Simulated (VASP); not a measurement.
Here is a VASP 6.6.1 calculation.

Contents of INCAR:

```
SYSTEM = W
  PREC = Accurate
  ENCUT = 520
  EDIFF = 1E-7
  ISMEAR = -1
  SIGMA = 0.08
  LREAL = .False.
  LASPH = .True.
  NELM = 100
  ALGO = Normal
  ISIF = 2
  LWAVE = .False.
  LCHARG = .False.
  GGA = PE
  NBANDS = 13
```

Contents of KPOINTS:

```
regular mesh
0
Gamma
  14 14 14
  0 0 0
```

File POSCAR:

```
W
1.0
   -1.5683871840      1.5922712528      1.5922712528
    1.5922712528     -1.5683871840      1.5922712528
    1.5922712528      1.5922712528     -1.5683871840
W
1
Direct
    0.0000000000      0.0000000000      0.0000000000
```

Potentials or basis: VASP PAW PBE potentials, release 64 (W_sv).

Run with:

```bash
$ cat potpaw_PBE.64/W_sv/POTCAR > POTCAR
$ mpirun -np 1 vasp_std > vasp.out
```

Estimate the pressure.

0.6 GPa.

Predict the band gap on the k mesh.

zero (band 7 reaches 15.88 eV, above the bottom of band 8 at 10.13 eV).

Stress tensor (GPa, compression positive):
```
 0.61 -2.07 -2.07
-2.07  0.61 -2.07
-2.07 -2.07  0.61
```

Caveat: the cell differs from its parent crystal (equal xy, yz and zx shear strains of +1.5 %); spin-orbit coupling is left out, which moves the levels of the heavy elements.

Cost: the PBE single point behind this needed 18 s (wall time) on one MPI rank of Intel Xeon 6975P-C (Granite Rapids). The host was shared with other jobs.
